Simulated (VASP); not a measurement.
A run of VASP 6.6.1 is set up as follows.

INCAR

```
SYSTEM = BaTiO3
ALGO = Normal
EDIFF = 1E-6
ENCUT = 1340
GGA = PE
GGA_COMPAT = .FALSE.
ISIF = 2
ISMEAR = 0
LASPH = .TRUE.
LCHARG = .FALSE.
LREAL = .FALSE.
LWAVE = .FALSE.
NBANDS = 28
NELM = 120
PREC = Accurate
SIGMA = 0.02
```

Contents of KPOINTS:

```
k-points
0
G
  8 8 8
  0 0 0
```

POSCAR

```
BaTiO3
1.0
    4.0192501411      0.0000000000      0.0000000000
    0.0000000000      4.0192501411      0.0000000000
    0.0000000000      0.0000000000      4.0192501411
Ba Ti O
1 1 3
Direct
    0.5000000000      0.5000000000      0.5000000000
    0.0000000000      0.0000000000      0.0000000000
    0.5000000000      0.0000000000      0.0000000000
    0.0000000000      0.5000000000      0.0000000000
    0.0000000000      0.0000000000      0.5000000000
```

Potentials or basis: VASP PAW PBE potentials, release 64 (Ba_sv, Ti_sv, O_h).

Run with:

```console
$ cat potpaw_PBE.64/Ba_sv/POTCAR potpaw_PBE.64/Ti_sv/POTCAR potpaw_PBE.64/O_h/POTCAR > POTCAR
$ mpirun -np 1 vasp_std > vasp.out
```

(1) Predict the band gap on the k mesh.

(2) Predict the pressure.

## Answers

(1) 1.72 eV (least direct gap 1.88 eV).

(2) 1.6 GPa.

Caveat: spin-orbit coupling is left out, which moves the levels of the heavy elements.

The PBE single point behind this (5 atoms in its input) took 3.5 min on one MPI rank of Intel Xeon Platinum 8259CL (Skylake/Cascade Lake). The host was shared, so the time is rough.
